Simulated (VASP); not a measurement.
# NiGe (Pmc2_1) in VASP: single point with PBEsol

Aim: the single point of NiGe with PBEsol.

All numbers are computed with VASP 6.6.1; they aren't measurements. Logs are shortened: lines on timing, memory, paths and dates and some standing lists are left out, and cuts for length are marked.

## (1) The cell of the first run

Symmetry: Pmc2_1, No. 26, orthorhombic system. Conventional cell: a = 3.440 Å, b = 5.739 Å, c = 5.311 Å, α = 90.00°, β = 90.00°, γ = 90.00°. Within 3.0 Å of Ni (site symmetry m) lie 6 Ge at 2.28 to 2.51 Å and 4 Ni at 2.75 to 2.77 Å. Ni (site symmetry m) has 6 Ge at 2.37 to 2.46 Å and 4 Ni at 2.75 to 2.77 Å within 3.1 Å. Ge (site symmetry m) has 6 Ni at 2.28 to 2.51 Å and 2 Ge at 2.83 Å within 3.0 Å. Within 3.1 Å of Ge (site symmetry m) lie 6 Ni at 2.35 to 2.47 Å and 2 Ge at 2.83 Å.

## (2) Single point, PBEsol (all Ni atoms moved +0.062 Å, as atom 1 along Cartesian [1 0 0])

The input, INCAR:

```
PREC = Accurate
ENCUT = 520
EDIFF = 1E-7
ISMEAR = 0
SIGMA = 0.15
LREAL = F
LASPH = T
NELM = 80
ALGO = Normal
ISIF = 2
LWAVE = F
LCHARG = F
GGA = PS
NBANDS = 58
```

The input, KPOINTS:

```
Automatic mesh
0
Gamma
  8 12 8
```

The input, POSCAR:

```
NiGe
1.0
    5.3107947876      0.0000000000      0.0000000000
    0.0000000000      3.4400167648      0.0000000000
    0.0000000000      0.0000000000      5.7392574988
Ni Ge
4 4
Direct
    1.0047550171      0.7500000000      0.1888713156
    0.0187819495      0.2500000000      0.8111286844
    0.5187819495      0.2500000000      0.6888713156
    0.5047550171      0.7500000000      0.3111286844
    0.8116425502      0.7500000000      0.5883967035
    0.1883574498      0.2500000000      0.4116032965
    0.6883574498      0.2500000000      0.0883967035
    0.3116425502      0.7500000000      0.9116032965
```

Potentials or basis: VASP PAW PBE potentials, release 64 (Ni, Ge_d).

Run with:

```
$ cat potpaw_PBE.64/Ni/POTCAR potpaw_PBE.64/Ge_d/POTCAR > POTCAR
$ mpirun -np 1 vasp_std > vasp.out
```

OUTCAR:

```text
PREC = Accurate
   ENCUT = 520
   EDIFF = 1E-7
   ISMEAR = 0
   LREAL = F
   LASPH = T
   NELM = 80
   ISIF = 2
   GGA = PS

 ion  position               nearest neighbor table
   1  0.005  0.750  0.189-   8 2.28   6 2.35   6 2.35   7 2.47   7 2.47   5 2.51   4 2.75   4 2.75
                             2 2.77   2 2.77
   2  0.019  0.250  0.811-   7 2.37   8 2.39   8 2.39   5 2.41   5 2.41   6 2.46   3 2.75   3 2.75
                             1 2.77   1 2.77
   3  0.519  0.250  0.689-   6 2.37   5 2.39   5 2.39   8 2.41   8 2.41   7 2.46   2 2.75   2 2.75
                             4 2.77   4 2.77
   4  0.505  0.750  0.311-   5 2.28   7 2.35   7 2.35   6 2.47   6 2.47   8 2.51   1 2.75   1 2.75
                             3 2.77   3 2.77
   5  0.812  0.750  0.588-   4 2.28   3 2.39   3 2.39   2 2.41   2 2.41   1 2.51   6 2.83   6 2.83

   6  0.188  0.250  0.412-   1 2.35   1 2.35   3 2.37   2 2.46   4 2.47   4 2.47   5 2.83   5 2.83

   7  0.688  0.250  0.088-   4 2.35   4 2.35   2 2.37   3 2.46   1 2.47   1 2.47   8 2.83   8 2.83

   8  0.312  0.750  0.912-   1 2.28   2 2.39   2 2.39   3 2.41   3 2.41   4 2.51   7 2.83   7 2.83

  LATTYP: Found a simple orthorhombic cell.
 ALAT       =     3.4400167648
 B/A-ratio  =     1.5438281702
 C/A-ratio  =     1.6683806770

  Lattice vectors:

 A1 = (   0.0000000000,  -3.4400167648,   0.0000000000)
 A2 = (   5.3107947876,   0.0000000000,   0.0000000000)
 A3 = (   0.0000000000,   0.0000000000,   5.7392574988)

Analysis of symmetry for initial positions (statically):
=====================================================================
 Subroutine PRICEL returns:
 Original cell was already a primitive cell.

 Routine SETGRP: Setting up the symmetry group for a
 simple orthorhombic supercell.

 Subroutine GETGRP returns: Found  4 space group operations
 (whereof  1 operations were pure point group operations)
 out of a pool of  8 trial point group operations.

The static configuration has the point symmetry C_1 .
 The point group associated with its full space group is C_2v.

Analysis of symmetry for dynamics (positions and initial velocities):
=====================================================================
 Subroutine PRICEL returns:
 Original cell was already a primitive cell.

 Routine SETGRP: Setting up the symmetry group for a
 simple orthorhombic supercell.

 Subroutine GETGRP returns: Found  4 space group operations
 (whereof  1 operations were pure point group operations)
 out of a pool of  8 trial point group operations.

The dynamic configuration has the point symmetry C_1 .
 The point group associated with its full space group is C_2v.

 Subroutine INISYM returns: Found  4 space group operations
 (whereof  1 operations are pure point group operations),
 and found     1 'primitive' translations

----------------------------------------------------------------------------------------

                                     Primitive cell

  volume of cell :     104.8518

  direct lattice vectors                    reciprocal lattice vectors
     5.310794788  0.000000000  0.000000000     0.188295734  0.000000000  0.000000000
     0.000000000  3.440016765  0.000000000     0.000000000  0.290696258  0.000000000
     0.000000000  0.000000000  5.739257499     0.000000000  0.000000000  0.174238567

  length of vectors
     5.310794788  3.440016765  5.739257499     0.188295734  0.290696258  0.174238567

  position of ions in fractional coordinates (direct lattice)
     0.004755017  0.750000000  0.188871316
     0.018781950  0.250000000  0.811128684
     0.518781950  0.250000000  0.688871316
     0.504755017  0.750000000  0.311128684
     0.811642550  0.750000000  0.588396704
     0.188357450  0.250000000  0.411603296
     0.688357450  0.250000000  0.088396704
     0.311642550  0.750000000  0.911603296

  ion indices of the primitive-cell ions
   primitive index   ion index
                 1           1
                 2           2
                 3           3
                 4           4
                 5           5
                 6           6
                 7           7
                 8           8

----------------------------------------------------------------------------------------

 KPOINTS: Automatic mesh

Automatic generation of k-mesh.
 Grid dimensions read from file:
 generate k-points for:    8   12    8

 Generating k-lattice:

  Cartesian coordinates                     Fractional coordinates (reciprocal lattice)
     0.023536967  0.000000000  0.000000000     0.125000000  0.000000000  0.000000000
     0.000000000  0.024224688  0.000000000     0.000000000  0.083333333  0.000000000
     0.000000000  0.000000000  0.021779821     0.000000000  0.000000000  0.125000000

  Length of vectors
     0.023536967  0.024224688  0.021779821

  Shift w.r.t. Gamma in fractional coordinates (k-lattice)
     0.000000000  0.000000000  0.000000000

 Subroutine IBZKPT returns following result:
 ===========================================

 Found    175 irreducible k-points:

 Following reciprocal coordinates:
            Coordinates               Weight
  0.000000  0.000000  0.000000      1.000000
  0.125000  0.000000  0.000000      2.000000
  0.250000  0.000000  0.000000      2.000000
  0.375000  0.000000  0.000000      2.000000
  0.500000  0.000000  0.000000      1.000000
  0.000000  0.083333  0.000000      2.000000
[... 16 lines left out ...]
  0.250000  0.333333  0.000000      4.000000
  0.375000  0.333333  0.000000      4.000000
 [... further k-points ...]
   k-points           NKPTS =    175   k-points in BZ     NKDIM =    175   number of bands    NBANDS=     58
   number of dos      NEDOS =    301   number of ions     NIONS =      8
   total plane-waves  NPLWV =  53760
   dimension x,y,z NGX =    40 NGY =   28 NGZ =   48
   dimension x,y,z NGXF=    80 NGYF=   56 NGZF=   96
   ions per type =               4   4
   NGX,Y,Z   is equivalent  to a cutoff of  12.52, 13.53, 13.90 a.u.
   NGXF,Y,Z  is equivalent  to a cutoff of  25.04, 27.06, 27.81 a.u.
 SYSTEM =  unknown system
   PREC   = accura    normal or accurate (medium, high low for compatibility)
   ISTART =      0    job   : 0-new  1-cont  2-samecut
   ICHARG =      2    charge: 1-file 2-atom 10-const
   ISPIN  =      1    spin polarized calculation?
   LNONCOLLINEAR =      F non collinear calculations
   LSORBIT =      F    spin-orbit coupling
   LASPH  =      T    aspherical Exc in radial PAW
   ENCUT  =  520.0 eV  38.22 Ry    6.18 a.u.   9.87  6.40 10.67*2*pi/ulx,y,z
   NELM   =     80;   NELMIN=  2; NELMDL= -5     # of ELM steps
   EDIFF  = 0.1E-06   stopping-criterion for ELM
   LREAL  =      F    real-space projection
   EDIFFG = 0.1E-05   stopping-criterion for IOM
   NSW    =      0    number of steps for IOM
   IBRION =     -1    ionic relax: 0-MD 1-quasi-New 2-CG
   NFREE  =      0    steps in history (QN), initial steepest desc. (CG)
   ISIF   =      2    stress and relaxation
   ISYM   =      2    0-nonsym 1-usesym 2-fastsym
   POTIM  = 0.5000    time-step for ionic-motion
   TEBEG  =    0.0;   TEEND  =   0.0 temperature during run
   PSTRESS=    0.0 pullay stress
   NELECT =      96.0000    total number of electrons
   NUPDOWN=      -1.0000    fix difference up-down
   EMIN   =  10.00;   EMAX   =-10.00  energy-range for DOS
   EFERMI =   0.00;   METHOD = LEGACY
   ISMEAR =     0;   SIGMA  =   0.15  broadening in eV -4-tet -1-fermi 0-gaus
   EFERMI_NEDOS =   21; number of points for ismear=-14 and -15
   IALGO  =     38    algorithm
   IMIX   =      4    mixing-type and parameters
     AMIX     =   0.40;   BMIX     =  1.00
     AMIX_MAG =   1.60;   BMIX_MAG =  1.00
  volume/ion in A,a.u.               =      13.11        88.45
  Fermi-wavevector in a.u.,A,eV,Ry     =   1.589669  3.004038 34.382560  2.527047
  Thomas-Fermi vector in A             =   2.688483
   LORBIT       =      0    0 simple, 1 ext, 2 COOP (PROOUT), +10 PAW based schemes
   GGA     = PS    functional components
   LHFCALC =     F    Hartree Fock is set to
   AEXX    =    0.0000 exact exchange contribution
   IVDW    =     0    specifies the selected vdW correction
   LEPSILON=     F    determine dielectric tensor
   LRPA    =     F    only Hartree local field effects (RPA)
 non-spin polarized calculation
 Gauss-broadening in eV      SIGMA  =   0.15
  energy-cutoff  :      520.00
  volume of cell :      104.85
 maximum number of plane-waves:      2848
 NGX is ok and might be reduce to    40

 number of electron      96.0000025 magnetization

 Free energy of the ion-electron system (eV)
  ---------------------------------------------------
  ext. energy  EPLUGINS =         0.00000000
  ---------------------------------------------------
  free energy    TOTEN  =       -47.24055264 eV

  energy without entropy =      -47.21401799  energy(sigma->0) =      -47.22728532

 E-fermi :   9.0728     XC(G=0): -12.8243

 val. band max:        9.0693396992   @ k =   0.1250   0.2500   0.2500
 cond. band min:       9.0885563345   @ k =   0.3750   0.1667   0.0000
 fundamental gap:      0.0192166353
 Fermi energy:         9.0728237360

 k-point     1 :       0.0000    0.0000    0.0000
  band No.  band energies     occupation
      1     -15.5608      2.00000
      2     -15.5467      2.00000
      3     -15.5388      2.00000
      4     -15.5357      2.00000
      5     -15.5204      2.00000
      6     -15.4989      2.00000
[... 50 lines left out ...]
     57      15.7720      0.00000
     58      15.8789      0.00000

 k-point     2 :       0.1250    0.0000    0.0000
  band No.  band energies     occupation
      1     -15.5602      2.00000
      2     -15.5472      2.00000
      3     -15.5383      2.00000
      4     -15.5352      2.00000
      5     -15.5204      2.00000
      6     -15.5005      2.00000
[... 50 lines left out ...]
     57      15.4322      0.00000
     58      15.6490      0.00000

 k-point     3 :       0.2500    0.0000    0.0000
  band No.  band energies     occupation
      1     -15.5584      2.00000
      2     -15.5486      2.00000
      3     -15.5366      2.00000
      4     -15.5339      2.00000
      5     -15.5201      2.00000
      6     -15.5052      2.00000
[... 1216 lines left out ...]
      3     -15.5308      2.00000
      4     -15.5261      2.00000
      5     -15.5183      2.00000
      6     -15.5029      2.00000
[... 50 lines left out ...]
     57      14.5739      0.00000
     58      16.7205      0.00000

 k-point    24 :       0.3750    0.3333    0.0000
  band No.  band energies     occupation
      1     -15.5535      2.00000
      2     -15.5509      2.00000
      3     -15.5292      2.00000
      4     -15.5266      2.00000
      5     -15.5150      2.00000
      6     -15.5062      2.00000
[... 50 lines left out ...]
     57      15.4083      0.00000
     58      16.3363      0.00000

 [... further k-points ...]
[... 5 lines left out ...]
  --------------------------------------------------------------------------------------
  -------------------------------------------------------------------------------------
  Total        0.2749334      0.3740583      0.2870190      0.0000000      0.0000000      0.0000000
  in kB        4.2010934      5.7157611      4.3857651      0.0000000      0.0000000      0.0000000
  external PRESSURE =       4.7675399 kB  Pullay stress =       0.0000000 kB

 VOLUME and BASIS-vectors are now :
 -----------------------------------------------------------------------------
  energy-cutoff  :      520.00
  volume of cell :      104.85
      direct lattice vectors                 reciprocal lattice vectors
     5.310794788  0.000000000  0.000000000     0.188295734  0.000000000  0.000000000
     0.000000000  3.440016765  0.000000000     0.000000000  0.290696258  0.000000000
     0.000000000  0.000000000  5.739257499     0.000000000  0.000000000  0.174238567

 POSITION                                       TOTAL-FORCE (eV/Angst)
 -----------------------------------------------------------------------------------
      0.02525      2.58001      1.08398        -0.460409      0.000000      0.073382
      0.09975      0.86000      4.65528        -0.435283      0.000000      0.016910
      2.75514      0.86000      3.95361        -0.435283      0.000000     -0.016910
      2.68065      2.58001      1.78565        -0.460409     -0.000000     -0.073382
      4.31047      2.58001      3.37696         0.460177      0.000000      0.199789
      1.00033      0.86000      2.36230         0.435516      0.000000      0.166319
      3.65573      0.86000      0.50733         0.435516      0.000000     -0.166319
      1.65507      2.58001      5.23193         0.460177      0.000000     -0.199789
 -----------------------------------------------------------------------------------
    total drift:                                0.000687     -0.000000      0.000009

  FREE ENERGIE OF THE ION-ELECTRON SYSTEM (eV)
  ---------------------------------------------------
  free  energy   TOTEN  =       -47.2405526421 eV

  energy  without entropy=      -47.2140179891  energy(sigma->0) =      -47.22728532
```

It took 29 min on 1 thread of AMD EPYC (Zen 3), shared host; peak memory 0.77 GiB.

What came out:

```
Free energy            : -47.2406 eV
Pressure               : 0.5 GPa
Largest force          : 0.502 eV/Å
Band gap on the k mesh : zero (bands 48 and 49 overlap by 1.74 eV)
```

Forces in eV/Å, atoms in the order of the input:
```
Ni  -0.460  0.000  0.073
Ni  -0.435  0.000  0.017
Ni  -0.435  0.000 -0.017
Ni  -0.460  0.000 -0.073
Ge   0.460  0.000  0.200
Ge   0.436  0.000  0.166
Ge   0.436  0.000 -0.166
Ge   0.460  0.000 -0.200
```

Caveat: the cell differs from its parent crystal (all Ni atoms moved +0.062 Å, as atom 1 along Cartesian [1 0 0]); the PAW data sets were made with another functional, which shifts forces and pressure a little.
